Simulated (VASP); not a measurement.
**CdTe: vibrations by perturbation theory with LDA**

CdTe:

```
CELL_PARAMETERS angstrom
0.00000 3.20492 3.20492
3.20492 0.00000 3.20492
3.20492 3.20492 0.00000
ATOMIC_POSITIONS crystal
Cd 0.00000 0.00000 0.00000
Te 0.75000 0.75000 0.75000
```

```json
{
  "Program": "VASP 6.6.1",
  "Task": "vibrations by perturbation theory",
  "Functional": "LDA",
  "Potentials or basis": "VASP PAW LDA potentials, release 64 (Cd, Te)",
  "Cutoff": "500 eV",
  "k mesh": "8 × 8 × 8",
  "Occupations": "gaussian, width 0.01 eV",
  "Spin": "no spin polarisation",
  "Dipole correction": "no",
  "Further INCAR settings": "ALGO = Normal; EDIFF = 1e-08; NBANDS = 16; IBRION = 8; NSW = 1"
}
```

| Item | Value |
| --- | --- |
| Highest phonon frequency at Γ, LO-TO splitting left out | 150 cm⁻¹ |

Phonon frequencies in cm⁻¹ (negative: imaginary):
| q point | frequencies |
| --- | --- |
| (0.000, 0.000, 0.000) | 0 0 0 150 150 150 |

Wall time 4.8 min on 1 thread of Intel(R) Xeon(R) Processor (Emerald Rapids) (shared host), peak memory 0.39 GiB.
